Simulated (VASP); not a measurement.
# Li2Sn (P6/mmm) in VASP: a series of runs

Runs on Li2Sn. Level: PBE. Tasks: relaxation of cell and atoms, single point.

Everything below comes from runs of VASP 6.6.1. Logs are shortened: lines on timing, memory, paths and dates and some standing lists are left out, and cuts for length are marked.

## 1. The cell of the first run

It takes space group P6/mmm (No. 191, hexagonal). Conventional cell: a = 4.590 Å, b = 4.590 Å, c = 3.156 Å, α = 90.00°, β = 90.00°, γ = 120.00°. Li (site symmetry -6m2) has 5 Li at 2.65 to 3.16 Å and 6 Sn at 3.08 Å within 3.5 Å. Sn (site symmetry 6/mmm) has 12 Li at 3.08 Å and 2 Sn at 3.16 Å within 4.1 Å.

## 2. Relaxation of cell and atoms, PBE

The input, INCAR:

```
PREC     = Accurate       # precision mode
ENCUT    = 600            # plane-wave cutoff, eV
EDIFF    = 1E-6           # SCF threshold, eV
ISMEAR   = 0              # smearing method
SIGMA    = 0.1            # smearing width, eV
LREAL    = False          # projectors in reciprocal space
LASPH    = True           # aspherical terms in the spheres
NELM     = 60             # most SCF steps
ALGO     = Fast           # electronic algorithm
ISIF     = 3              # what is computed and relaxed
LWAVE    = False          # write WAVECAR
LCHARG   = False          # write CHGCAR
GGA      = PE             # functional
IBRION   = 2              # ionic algorithm
NSW      = 100            # ionic steps
EDIFFG   = -0.01          # ionic threshold
```

The input, KPOINTS:

```
regular mesh
0
Gamma
  12 12 14
```

The input, POSCAR:

```
Li2Sn
1.0
    4.5902737020      0.0000000000      0.0000000000
   -2.2951368510      3.9752936362      0.0000000000
    0.0000000000      0.0000000000      3.1563285154
Li Sn
2 1
Direct
    0.3333333333      0.6666666667      0.5000000000
    0.6666666667      0.3333333333      0.5000000000
    0.0000000000      0.0000000000      0.0000000000
```

Potentials or basis: VASP PAW PBE potentials, release 64 (Li_sv, Sn_d).

Run with:

```
> cat potpaw_PBE.64/Li_sv/POTCAR potpaw_PBE.64/Sn_d/POTCAR > POTCAR
> mpirun -np 1 vasp_std > vasp.out
```

OUTCAR:

```text
PREC = Accurate
   ENCUT = 600
   EDIFF = 1E-6
   ISMEAR = 0
   LREAL = False
   LASPH = True
   NELM = 60
   ISIF = 3
   GGA = PE
   IBRION = 2
   NSW = 100
   EDIFFG = -0.01

 ion  position               nearest neighbor table
   1  0.333  0.667  0.500-   3 3.08   3 3.08   3 3.08   3 3.08   3 3.08   3 3.08
   2  0.667  0.333  0.500-   3 3.08   3 3.08   3 3.08   3 3.08   3 3.08   3 3.08
   3  0.000  0.000  0.000-   1 3.08   2 3.08   1 3.08   2 3.08   1 3.08   1 3.08   2 3.08   2 3.08
                             2 3.08   2 3.08   1 3.08   1 3.08

  LATTYP: Found a hexagonal cell.
 ALAT       =     4.5902737020
 C/A-ratio  =     0.6876122690

  Lattice vectors:

 A1 = (   4.5902737020,   0.0000000000,   0.0000000000)
 A2 = (  -2.2951368510,   3.9752936362,   0.0000000000)
 A3 = (   0.0000000000,   0.0000000000,   3.1563285154)

Analysis of symmetry for initial positions (statically):
=====================================================================
 Subroutine PRICEL returns:
 Original cell was already a primitive cell.

 Routine SETGRP: Setting up the symmetry group for a
 hexagonal supercell.

 Subroutine GETGRP returns: Found 24 space group operations
 (whereof 24 operations were pure point group operations)
 out of a pool of 24 trial point group operations.

The static configuration has the point symmetry D_6h.

Analysis of symmetry for dynamics (positions and initial velocities):
=====================================================================
 Subroutine PRICEL returns:
 Original cell was already a primitive cell.

 Routine SETGRP: Setting up the symmetry group for a
 hexagonal supercell.

 Subroutine GETGRP returns: Found 24 space group operations
 (whereof 24 operations were pure point group operations)
 out of a pool of 24 trial point group operations.

The dynamic configuration has the point symmetry D_6h.

 Subroutine INISYM returns: Found 24 space group operations
 (whereof 24 operations are pure point group operations),
 and found     1 'primitive' translations

----------------------------------------------------------------------------------------

                                     Primitive cell

  volume of cell :      57.5957

  direct lattice vectors                    reciprocal lattice vectors
     4.590273702  0.000000000  0.000000000     0.217851933  0.125776872  0.000000000
    -2.295136851  3.975293636  0.000000000     0.000000000  0.251553745  0.000000000
[... 105 lines left out ...]
   IMIX   =      4    mixing-type and parameters
     AMIX     =   0.40;   BMIX     =  1.00
     AMIX_MAG =   1.60;   BMIX_MAG =  1.00
  volume/ion in A,a.u.               =      19.20       129.56
  Fermi-wavevector in a.u.,A,eV,Ry     =   1.150681  2.174471 18.015013  1.324066
  Thomas-Fermi vector in A             =   2.287343
   LORBIT       =      0    0 simple, 1 ext, 2 COOP (PROOUT), +10 PAW based schemes
   GGA     = PE    functional components
   LHFCALC =     F    Hartree Fock is set to
   AEXX    =    0.0000 exact exchange contribution
   IVDW    =     0    specifies the selected vdW correction
   LEPSILON=     F    determine dielectric tensor
   LRPA    =     F    only Hartree local field effects (RPA)
 conjugate gradient relaxation of ions
 non-spin polarized calculation
 RMM-DIIS sequential band-by-band and
 Gauss-broadening in eV      SIGMA  =   0.10
  energy-cutoff  :      600.00
  volume of cell :       57.60
 maximum number of plane-waves:      1940
 NGX is ok and might be reduce to    40

--------------------------------------- Ionic step        1  -------------------------------------------

 number of electron      19.9999996 magnetization

 Free energy of the ion-electron system (eV)
  ---------------------------------------------------
  ext. energy  EPLUGINS =         0.00000000
  ---------------------------------------------------
  free energy    TOTEN  =        -8.73413180 eV

  energy without entropy =       -8.72921688  energy(sigma->0) =       -8.73167434

------------------------ aborting loop because EDIFF is reached ----------------------------------------

  FORCE on cell =-STRESS in cart. coord.  units (eV):
  Direction    XX          YY          ZZ          XY          YZ          ZX
  --------------------------------------------------------------------------------------
  -------------------------------------------------------------------------------------
  Total        0.3759725      0.3759725     -1.8357368      0.0000000     -0.0000000      0.0000000
  in kB       10.4586764     10.4586764    -51.0659013      0.0000000     -0.0000000      0.0000000
  external PRESSURE =     -10.0495162 kB  Pullay stress =       0.0000000 kB
[... 246 lines left out ...]
--------------------------------------- Ionic step        8  -------------------------------------------

 number of electron      20.0000000 magnetization

 Free energy of the ion-electron system (eV)
  ---------------------------------------------------
  ext. energy  EPLUGINS =         0.00000000
  ---------------------------------------------------
  free energy    TOTEN  =        -8.79967066 eV

  energy without entropy =       -8.79737370  energy(sigma->0) =       -8.79852218

 E-fermi :   4.7829     XC(G=0):  -9.0233

 val. band max:        4.7656848390   @ k =   0.0833   0.0000   0.2143
 cond. band min:       4.8262551682   @ k =   0.3333   0.0833   0.3571
 fundamental gap:      0.0605703292
 Fermi energy:         4.7829174920

 k-point     1 :       0.0000    0.0000    0.0000
  band No.  band energies     occupation
      1     -41.8722      2.00000
      2     -41.8361      2.00000
      3     -16.5705      2.00000
      4     -16.2679      2.00000
      5     -16.2679      2.00000
      6     -16.2443      2.00000
      7     -16.2443      2.00000
      8      -4.3120      2.00000
      9       4.0829      2.00000
     10       4.0829      2.00000
     11       6.6215      0.00000
     12       6.6216      0.00000
     13       6.7816      0.00000
     14      11.2823      0.00000
[... 377 lines left out ...]
      1     -41.8642      2.00000
      2     -41.8434      2.00000
      3     -16.5485      2.00000
      4     -16.2662      2.00000
      5     -16.2620      2.00000
      6     -16.2529      2.00000
      7     -16.2523      2.00000
      8      -3.8125      2.00000
      9       1.4819      2.00000
     10       3.0091      2.00000
     11       6.3982      0.00000
     12       9.8273      0.00000
     13      10.8088      0.00000
     14      11.0617      0.00000

 [... further k-points ...]
[... 5 lines left out ...]
  --------------------------------------------------------------------------------------
  -------------------------------------------------------------------------------------
  Total       -0.0154927     -0.0154927      0.0216853      0.0000000      0.0000000     -0.0000000
  in kB       -0.4399044     -0.4399044      0.6157382      0.0000000      0.0000000     -0.0000000
  external PRESSURE =      -0.0880235 kB  Pullay stress =       0.0000000 kB
[... 18 lines left out ...]
  FREE ENERGIE OF THE ION-ELECTRON SYSTEM (eV)
  ---------------------------------------------------
  free  energy   TOTEN  =        -8.7996706553 eV

  energy  without entropy=       -8.7973737044  energy(sigma->0) =       -8.79852218

 reached required accuracy - stopping structural energy minimisation
```

Wall time 26 min (1 thread of Intel Xeon Platinum 8259CL at 2.50GHz (Skylake/Cascade Lake), shared host); peak memory 0.32 GiB.

Results:

```
Free energy                           : -8.7997 eV
Relaxed volume                        : 18.81 Å³/atom
Relaxed cell                          : a = 4.665 Å, b = 4.665 Å, c = 2.993 Å, α = 90.00°, β = 90.00°, γ = 120.00°
Space group after relaxing (to 0.1 Å) : P6/mmm (No. 191)
Energy gained by relaxing             : 21.8 meV/atom
Ionic steps                           : 8
Pressure after relaxing               : 0.0 GPa
Band gap on the k mesh                : zero (bands 10 and 11 overlap by 3.86 eV)
```

Step by step:
```csv
step,energy change (eV),largest force (eV/Å),pressure (GPa),volume (Å³)
1,0.0000,0.0000,-1.00,57.60
2,-0.0496,0.0000,-0.43,56.57
3,-0.0646,0.0000,0.35,55.78
4,-0.0646,0.0000,0.39,55.74
5,-0.0654,0.0000,0.18,56.14
6,-0.0655,0.0000,-0.12,56.60
7,-0.0655,0.0000,0.06,56.38
8,-0.0655,0.0000,-0.01,56.43
```

Final structure:
```
Li Sn
1.0
     4.66537    0.00000    0.00000
    -2.33268    4.04033    0.00000
     0.00000    0.00000    2.99349
Li Sn
2 1
Direct
  0.33333 0.66667 0.50000
  0.66667 0.33333 0.50000
  0.00000 0.00000 0.00000
```

Caveat: the cutoff is under 1.25 times the usual one of these potentials, so pressure, stress and relaxed cells hold a basis-set (Pulay) error; spin-orbit coupling is left out, which moves the levels of the heavy elements.

## 3. Single point, PBE

The input, INCAR:

```
SYSTEM = Li2Sn
PREC     = Accurate       ! precision mode
ENCUT    = 750            ! plane-wave cutoff, eV
EDIFF    = 1E-6           ! SCF threshold, eV
ISMEAR   = 0              ! smearing method
SIGMA    = 0.1            ! smearing width, eV
LREAL    = .False.        ! projectors in reciprocal space
LASPH    = .True.         ! aspherical terms in the spheres
NELM     = 120            ! most SCF steps
ALGO     = Normal         ! electronic algorithm
ISIF     = 2              ! what is computed and relaxed
LWAVE    = .False.        ! write WAVECAR
LCHARG   = .False.        ! write CHGCAR
GGA      = PE             ! functional
NBANDS   = 29             ! bands
GGA_COMPAT= .False.
```

The input, KPOINTS:

```
Automatic mesh
0
Gamma
  8 6 4
  0 0 0
```

The input, POSCAR:

```
Li2Sn
1.0
    0.0000000000      0.0000000000     -2.9977532749
    2.3351713265     -4.0446353818      0.0000000000
   -7.0055139794     -4.0446353818      0.0000000000
Li Sn
4 2
Direct
    0.5000000000      0.5000000000      0.8333333333
    0.5000000000      1.0000000000      0.3333333333
    0.5000000000      1.0000000000      0.6666666667
    0.5000000000      0.5000000000      0.1666666667
    0.0000000000      0.5000000000      0.5000000000
    0.0000000000      0.0000000000      0.0000000000
```

Potentials or basis: VASP PAW PBE potentials, release 64 (Li_sv, Sn_d).

Run with:

```
> cat potpaw_PBE.64/Li_sv/POTCAR potpaw_PBE.64/Sn_d/POTCAR > POTCAR
> mpirun -np 1 vasp_std > vasp.out
```

Wall time 3.1 min (1 thread of Intel Xeon (Emerald Rapids), shared host); peak memory 0.45 GiB.

Results (log left out):

| Property | Result |
| --- | --- |
| Free energy | -17.6752 eV |
| Pressure | 0.0 GPa |
| Band gap on the k mesh | zero (bands 20 and 21 overlap by 2.51 eV) |

Forces on the atoms (eV/Å):
```
Li   0.002  0.001  0.000
Li   0.002  0.001  0.000
Li  -0.002 -0.001  0.000
Li  -0.002 -0.001  0.000
Sn   0.000  0.000  0.000
Sn   0.000  0.000  0.000
```

Stress tensor (GPa, compression positive):
```
-0.10  0.04  0.00
 0.04 -0.14  0.00
 0.00  0.00  0.29
```

Levels at points of the mesh, in eV from the Fermi level:
| k point | band 18 | band 19 | band 20 | band 21 | band 22 | band 23 |
| --- | --- | --- | --- | --- | --- | --- |
| (0.00, 0.00, 0.00) | -2.09 | -0.69 | -0.69 | 1.47 | 1.84 | 1.84 |
| (0.50, 0.00, 0.00) | -3.31 | -1.53 | 1.81 | 1.88 | 2.80 | 2.80 |
| (0.00, 0.50, 0.00) | -3.57 | -2.83 | -2.83 | 3.24 | 3.24 | 4.11 |
| (0.50, 0.50, 0.00) | -3.31 | -0.93 | -0.93 | 0.16 | 0.16 | 2.12 |
| (0.00, 0.00, 0.50) | -2.72 | -1.57 | -1.57 | 1.65 | 1.65 | 3.83 |
| (0.50, 0.00, 0.50) | -3.50 | 0.14 | 0.14 | 2.23 | 2.23 | 2.84 |
| (0.00, 0.50, 0.50) | -3.96 | -2.09 | -2.09 | 1.47 | 1.47 | 7.25 |
| (0.50, 0.50, 0.50) | -3.31 | -1.53 | -1.53 | 1.81 | 1.81 | 1.88 |

Caveat: spin-orbit coupling is left out, which moves the levels of the heavy elements.

The gap in the log of VASP goes by the Fermi energy; the results here count the filled bands.